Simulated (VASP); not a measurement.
A run of VASP 6.6.1 is set up as follows.

File POSCAR:

```
Hg
1.0
    2.0236232886      1.1683394504      2.0125162232
   -2.0236232886      1.1683394504      2.0125162232
    0.0000000000     -2.3366789008      2.0125162232
Hg
1
Direct
    0.0000000000      0.0000000000      0.0000000000
```

The input INCAR.step1:

```
PREC = Accurate
ENCUT = 520
ISMEAR = 0
SIGMA = 0.1
LREAL = False
LASPH = True
NELM = 80
NBANDS = 12
GGA = PE
ALGO = Normal
EDIFF = 1E-4
LWAVE = True
LCHARG = False
```

INCAR.step2

```
PREC = Accurate
ENCUT = 520
EDIFF = 1E-6
ISMEAR = 0
SIGMA = 0.1
LREAL = False
LASPH = True
NELM = 80
ALGO = Normal
ISIF = 2
LWAVE = False
LCHARG = False
METAGGA = R2SCAN
LMIXTAU = True
NBANDS = 12
ISTART = 1
```

File KPOINTS:

```
Automatic mesh
0
Gamma
  12 12 12
```

Potentials or basis: VASP PAW PBE potentials, release 64 (Hg).

Launch:

```sh
$ cat potpaw_PBE.64/Hg/POTCAR > POTCAR
$ cp INCAR.step1 INCAR
$ mpirun -np 1 vasp_std > vasp.out
$ cp INCAR.step2 INCAR
$ mpirun -np 1 vasp_std > vasp.out
```

(1) What does it give for the pressure?

(2) Predict the band gap on the k mesh.

## Answers

(1) -0.8 GPa.

(2) zero (bands 6 and 7 overlap by 3.99 eV).

Caveat: the PAW data sets were made with another functional, which shifts forces and pressure a little; spin-orbit coupling is left out, which moves the levels of the heavy elements.

The r2SCAN single point behind this took 2.6 min (wall time) on one MPI rank of Intel Xeon 8259CL. The host was shared with other jobs.
